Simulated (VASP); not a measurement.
# HgTe (F-43m) in VASP: single point with PBE

Aim: the single point of HgTe with PBE.

Program: VASP 6.6.1. These are calculated values, not measurements. Logs are shortened: lines on timing, memory, paths and dates and some standing lists are left out, and cuts for length are marked.

**1. The cell of the first run**

It takes space group F-43m (No. 216, cubic). Conventional cell: a = 6.651 Å, b = 6.651 Å, c = 6.651 Å, α = 90.00°, β = 90.00°, γ = 90.00°. Hg (site symmetry -43m) has 4 Te at 2.88 Å within 3.8 Å. Within 3.8 Å of Te (site symmetry -43m) lie 4 Hg at 2.88 Å.

**2. Single point, PBE**

INCAR reads:

```
  PREC = Accurate
  ENCUT = 500
  EDIFF = 1E-6
  ISMEAR = 0
  SIGMA = 0.1
  LREAL = F
  LASPH = T
  NELM = 120
  ALGO = Normal
  ISIF = 2
  LWAVE = F
  LCHARG = F
  GGA = PE
  NBANDS = 16
  GGA_COMPAT = F
```

KPOINTS reads:

```
regular mesh
0
Gamma
  12 12 12
```

POSCAR reads:

```
HgTe
1.0
    0.0000000000      3.3254363832      3.3254363832
    3.3254363832      0.0000000000      3.3254363832
    3.3254363832      3.3254363832      0.0000000000
Hg Te
1 1
Direct
    0.0000000000      0.0000000000      0.0000000000
    0.2500000000      0.2500000000      0.2500000000
```

Potentials or basis: VASP PAW PBE potentials, release 64 (Hg, Te).

Command:

```sh
> cat potpaw_PBE.64/Hg/POTCAR potpaw_PBE.64/Te/POTCAR > POTCAR
> mpirun -np 1 vasp_std > vasp.out
```

OUTCAR:

```text
PREC = Accurate
   ENCUT = 500
   EDIFF = 1E-6
   ISMEAR = 0
   LREAL = F
   LASPH = T
   NELM = 120
   ISIF = 2
   GGA = PE

 ion  position               nearest neighbor table
   1  0.000  0.000  0.000-   2 2.88   2 2.88   2 2.88   2 2.88
   2  0.250  0.250  0.250-   1 2.88   1 2.88   1 2.88   1 2.88

  LATTYP: Found a face centered cubic cell.
 ALAT       =     6.6508727664

  Lattice vectors:

 A1 = (   0.0000000000,   3.3254363832,   3.3254363832)
 A2 = (   3.3254363832,   0.0000000000,   3.3254363832)
 A3 = (   3.3254363832,   3.3254363832,   0.0000000000)

Analysis of symmetry for initial positions (statically):
=====================================================================
 Subroutine PRICEL returns:
 Original cell was already a primitive cell.

 Routine SETGRP: Setting up the symmetry group for a
 face centered cubic supercell.

 Subroutine GETGRP returns: Found 24 space group operations
 (whereof 24 operations were pure point group operations)
 out of a pool of 48 trial point group operations.

The static configuration has the point symmetry T_d .

Analysis of symmetry for dynamics (positions and initial velocities):
=====================================================================
 Subroutine PRICEL returns:
 Original cell was already a primitive cell.

 Routine SETGRP: Setting up the symmetry group for a
 face centered cubic supercell.

 Subroutine GETGRP returns: Found 24 space group operations
 (whereof 24 operations were pure point group operations)
 out of a pool of 48 trial point group operations.

The dynamic configuration has the point symmetry T_d .

 Subroutine INISYM returns: Found 24 space group operations
 (whereof 24 operations are pure point group operations),
 and found     1 'primitive' translations

----------------------------------------------------------------------------------------

                                     Primitive cell

  volume of cell :      73.5489

  direct lattice vectors                    reciprocal lattice vectors
     0.000000000  3.325436383  3.325436383    -0.150356207  0.150356207  0.150356207
     3.325436383  0.000000000  3.325436383     0.150356207 -0.150356207  0.150356207
     3.325436383  3.325436383  0.000000000     0.150356207  0.150356207 -0.150356207

[... 74 lines left out ...]
   PREC   = accura    normal or accurate (medium, high low for compatibility)
   ISTART =      0    job   : 0-new  1-cont  2-samecut
   ICHARG =      2    charge: 1-file 2-atom 10-const
   ISPIN  =      1    spin polarized calculation?
   LNONCOLLINEAR =      F non collinear calculations
   LSORBIT =      F    spin-orbit coupling
   LASPH  =      T    aspherical Exc in radial PAW
   ENCUT  =  500.0 eV  36.75 Ry    6.06 a.u.   8.57  8.57  8.57*2*pi/ulx,y,z
   NELM   =    120;   NELMIN=  2; NELMDL= -5     # of ELM steps
   EDIFF  = 0.1E-05   stopping-criterion for ELM
   LREAL  =      F    real-space projection
   EDIFFG = 0.1E-04   stopping-criterion for IOM
   NSW    =      0    number of steps for IOM
   IBRION =     -1    ionic relax: 0-MD 1-quasi-New 2-CG
   NFREE  =      0    steps in history (QN), initial steepest desc. (CG)
   ISIF   =      2    stress and relaxation
   ISYM   =      2    0-nonsym 1-usesym 2-fastsym
   POTIM  = 0.5000    time-step for ionic-motion
   TEBEG  =    0.0;   TEEND  =   0.0 temperature during run
   PSTRESS=    0.0 pullay stress
   NELECT =      18.0000    total number of electrons
   NUPDOWN=      -1.0000    fix difference up-down
   EMIN   =  10.00;   EMAX   =-10.00  energy-range for DOS
   EFERMI =   0.00;   METHOD = LEGACY
   ISMEAR =     0;   SIGMA  =   0.10  broadening in eV -4-tet -1-fermi 0-gaus
   EFERMI_NEDOS =   21; number of points for ismear=-14 and -15
   IALGO  =     38    algorithm
   IMIX   =      4    mixing-type and parameters
     AMIX     =   0.40;   BMIX     =  1.00
     AMIX_MAG =   1.60;   BMIX_MAG =  1.00
  volume/ion in A,a.u.               =      36.77       248.17
  Fermi-wavevector in a.u.,A,eV,Ry     =   1.024017  1.935111 14.267207  1.048610
  Thomas-Fermi vector in A             =   2.157781
   LORBIT       =      0    0 simple, 1 ext, 2 COOP (PROOUT), +10 PAW based schemes
   GGA     = PE    functional components
   LHFCALC =     F    Hartree Fock is set to
   AEXX    =    0.0000 exact exchange contribution
   IVDW    =     0    specifies the selected vdW correction
   LEPSILON=     F    determine dielectric tensor
   LRPA    =     F    only Hartree local field effects (RPA)
 non-spin polarized calculation
 Gauss-broadening in eV      SIGMA  =   0.10
  energy-cutoff  :      500.00
  volume of cell :       73.55
 maximum number of plane-waves:      1893
 NGX is ok and might be reduce to    36

 number of electron      17.9999998 magnetization

 Free energy of the ion-electron system (eV)
  ---------------------------------------------------
  ext. energy  EPLUGINS =         0.00000000
  ---------------------------------------------------
  free energy    TOTEN  =        -3.65190900 eV

  energy without entropy =       -3.65174457  energy(sigma->0) =       -3.65182678

 E-fermi :   2.3053     XC(G=0):  -8.3579

 val. band max:        2.2336939270   @ k =   0.0000   0.0000   0.0000
 cond. band min:       2.5866679192   @ k =   0.0833   0.0000   0.0000
 fundamental gap:      0.3529739922
 Fermi energy:         2.3053308951

 k-point     1 :       0.0000    0.0000    0.0000
  band No.  band energies     occupation
      1      -9.1799      2.00000
      2      -4.6572      2.00000
      3      -4.6572      2.00000
      4      -4.6572      2.00000
      5      -4.2250      2.00000
      6      -4.2250      2.00000
[... 433 lines left out ...]
      3      -4.5181      2.00000
      4      -4.2355      2.00000
      5      -4.2154      2.00000
      6      -3.9483      2.00000
[... 8 lines left out ...]
     15      11.4949      0.00000
     16      11.7465      0.00000

 [... further k-points ...]
[... 5 lines left out ...]
  --------------------------------------------------------------------------------------
  -------------------------------------------------------------------------------------
  Total        0.0209378      0.0209378      0.0209378      0.0000000      0.0000000     -0.0000000
  in kB        0.4561049      0.4561049      0.4561049      0.0000000      0.0000000     -0.0000000
  external PRESSURE =       0.4561049 kB  Pullay stress =       0.0000000 kB

 VOLUME and BASIS-vectors are now :
 -----------------------------------------------------------------------------
  energy-cutoff  :      500.00
  volume of cell :       73.55
      direct lattice vectors                 reciprocal lattice vectors
     0.000000000  3.325436383  3.325436383    -0.150356207  0.150356207  0.150356207
     3.325436383  0.000000000  3.325436383     0.150356207 -0.150356207  0.150356207
     3.325436383  3.325436383  0.000000000     0.150356207  0.150356207 -0.150356207

 POSITION                                       TOTAL-FORCE (eV/Angst)
 -----------------------------------------------------------------------------------
      0.00000      0.00000      0.00000        -0.000000     -0.000000     -0.000000
      1.66272      1.66272      1.66272         0.000000      0.000000      0.000000
 -----------------------------------------------------------------------------------
    total drift:                                0.000000      0.000000      0.000000

  FREE ENERGIE OF THE ION-ELECTRON SYSTEM (eV)
  ---------------------------------------------------
  free  energy   TOTEN  =        -3.6519089951 eV

  energy  without entropy=       -3.6517445694  energy(sigma->0) =       -3.65182678
```

OSZICAR:

```text
N       E                     dE             d eps       ncg     rms          rms(c)
DAV:   1     0.101448583080E+03    0.10145E+03   -0.77571E+03  2312   0.933E+02
DAV:   2    -0.252092221972E+00   -0.10170E+03   -0.95259E+02  2656   0.220E+02
DAV:   3    -0.381784879093E+01   -0.35658E+01   -0.35573E+01  2848   0.431E+01
DAV:   4    -0.385254427938E+01   -0.34695E-01   -0.34693E-01  3408   0.379E+00
DAV:   5    -0.385264559595E+01   -0.10132E-03   -0.10132E-03  3088   0.188E-01    0.634E+00
DAV:   6    -0.365805251907E+01    0.19459E+00   -0.38449E-01  2664   0.789E+00    0.517E+00
DAV:   7    -0.365227640262E+01    0.57761E-02   -0.85300E-02  2664   0.193E+00    0.205E+00
DAV:   8    -0.365183821320E+01    0.43819E-03   -0.82542E-03  2688   0.101E+00    0.460E-01
DAV:   9    -0.365186632377E+01   -0.28111E-04   -0.69608E-04  2936   0.288E-01    0.908E-02
DAV:  10    -0.365189587620E+01   -0.29552E-04   -0.85394E-05  2832   0.796E-02    0.451E-02
DAV:  11    -0.365190962720E+01   -0.13751E-04   -0.24278E-05  2832   0.326E-02    0.198E-02
DAV:  12    -0.365190899508E+01    0.63212E-06   -0.28930E-06  2696   0.105E-02
   1 F= -.36519090E+01 E0= -.36518268E+01  d E =-.164426E-03
```

stdout:

```text
POSCAR found type information on POSCAR HgTe
 POSCAR found :  2 types and       2 ions
 scaLAPACK will be used
 LDA part: xc-table for (Slater+PW92), standard interpolation
 POSCAR, INCAR and KPOINTS ok, starting setup
 FFT: planning ... GRIDC
 FFT: planning ... GRID_SOFT
 FFT: planning ... GRID
 WAVECAR not read
 entering main loop
```

It took 90 s on 1 thread of Intel Xeon 8481C, shared host; peak memory 0.26 GiB.

What came out:

```yaml
Free_energy: -3.6519 eV
Pressure: 0.0 GPa
Band_gap_on_the_k_mesh: zero (filled and empty bands touch)
```

Levels at points of the mesh, in eV from the Fermi level:
| k point | band 5 | band 6 | band 7 | band 8 | band 9 | band 10 | band 11 | band 12 | band 13 | band 14 |
| --- | --- | --- | --- | --- | --- | --- | --- | --- | --- | --- |
| (0.00, 0.00, 0.00) | -6.53 | -6.53 | -1.00 | -0.07 | -0.07 | -0.07 | 4.30 | 4.30 | 4.30 | 6.44 |
| (0.50, 0.00, 0.00) | -6.51 | -6.28 | -5.02 | -0.90 | -0.90 | 0.63 | 5.04 | 5.04 | 6.73 | 7.69 |
| (0.50, 0.50, 0.00) | -6.48 | -6.17 | -5.05 | -2.00 | -2.00 | 1.84 | 2.64 | 7.85 | 8.44 | 8.44 |

Caveat: semilocal functionals underestimate gaps, and a narrow one can read as zero; spin-orbit coupling is left out, which moves the levels of the heavy elements.

The gap in the log of VASP goes by the Fermi energy; the results here count the filled bands.